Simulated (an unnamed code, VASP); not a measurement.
# NbC in VASP and in the unnamed code

INCAR

```
SYSTEM = NbC
ALGO = Normal
EDIFF = 1E-6
ENCUT = 600
GGA_COMPAT = .FALSE.
ISIF = 2
ISMEAR = -1
LASPH = .TRUE.
LCHARG = .FALSE.
LREAL = .FALSE.
LWAVE = .FALSE.
NBANDS = 16
NELM = 120
PREC = Accurate
SIGMA = 0.05
```

File KPOINTS:

```
k-points
0
G
  10 10 10
  0 0 0
```

File POSCAR:

```
NbC
1.0
    0.0000000000      2.2195525683      2.2195525683
    2.2195525683      0.0000000000      2.2195525683
    2.2195525683      2.2195525683      0.0000000000
Nb C
1 1
Direct
    0.0000000000      0.0000000000      0.0000000000
    0.5000000000      0.5000000000      0.5000000000
```

File input.yaml:

```yaml
crystal:
  lattice:
    - [0.0, 2.2195525683, 2.2195525683]
    - [2.2195525683, 0.0, 2.2195525683]
    - [2.2195525683, 2.2195525683, 0.0]
  atoms:
    - { symbol: Nb, position: [0.0, 0.0, 0.0] }
    - { symbol: C, position: [0.5, 0.5, 0.5] }
hamiltonian:
  xc: lda
  pseudopotentials: { kind: paw }
kpoints:
  mp_grid: { grid: [10, 10, 10] }
scf:
  occupations: { method: fermi_dirac, width: 0.05 }
output:
  forces: true
  stress: true
  eigenvalues: true
```

Alike in both runs: task single point; functional LDA; k mesh 10 × 10 × 10; occupations fermi-dirac, width 0.05 eV; no spin polarisation.

```csv
,VASP,unnamed code
version,VASP 6.6.1,unnamed code
potentials or method,"VASP PAW LDA potentials, release 64 (Nb_sv, C)",unnamed-code PAW
plane-wave cutoff (eV),600,420
valence electrons in the cell,17,17
```

VASP gave:

* gap on the k mesh at the Fermi level (eV): none
* pressure (GPa): -2.9

Problem. Which values does the unnamed code return?

Solution. gap on the k mesh at the Fermi level (eV): none; pressure (GPa): -2.8.

LDA's correlation is that of Perdew and Zunger in VASP and of Perdew and Wang (1992) in the unnamed code. A gap of «none» marks a metal or a gap that the smearing closes.

Time and hardware:

- unnamed code: 0.8 s of wall time on 1 thread of an Intel Xeon at 2.3 GHz, started by `dft run input.yaml --threads 1 --pin off --max-ram 3584MiB --backend cpu --events-out ev --progress --plain --runs-dir out`.

Each time is that of a single run on a host shared with other jobs, which can slow it. A run may also have computed things that aren't shown. The unnamed code was a development build.
